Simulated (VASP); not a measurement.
SmCd, 2 atoms in the cell. Symmetry: Pm-3m, No. 221, cubic system. The conventional cell has a = 3.799 Å, b = 3.799 Å, c = 3.799 Å, α = 90.00°, β = 90.00°, γ = 90.00°. Sm (site symmetry m-3m) has 8 Cd at 3.29 Å and 6 Sm at 3.80 Å within 4.3 Å. Within 4.3 Å of Cd (site symmetry m-3m) lie 8 Sm at 3.29 Å and 6 Cd at 3.80 Å. 

```yaml
Program: VASP 6.6.1
Task: single point
Functional: PBE
Potentials_or_basis: VASP PAW PBE potentials, release 64 (Sm, Cd)
Cutoff: 520 eV
k_mesh: 11 × 11 × 11
Occupations: fermi-dirac, width 0.05 eV
Spin: collinear spin, ferromagnetic start
Starting_moments: "[5.0, 0.0] μB"
Dipole_correction: no
Further_INCAR_settings: ALGO = Normal; EDIFF = 1e-07; NBANDS = 25
```

Potentials or basis: VASP PAW PBE potentials, release 64 (Sm, Cd).

Run with:

```bash
$ cat potpaw_PBE.64/Sm/POTCAR potpaw_PBE.64/Cd/POTCAR > POTCAR
$ mpirun -np 1 vasp_std > vasp.out
```

Hardware: 1 thread of AMD EPYC 9R45 (Zen 5), with other jobs on the host.

Task: Estimate the wall time of this run.

Result: Wall time 2.3 min on 1 thread of AMD EPYC 9R45 (Zen 5), on a shared host, peak memory 0.25 GiB. Counts: scf iterations 23, k points 56.
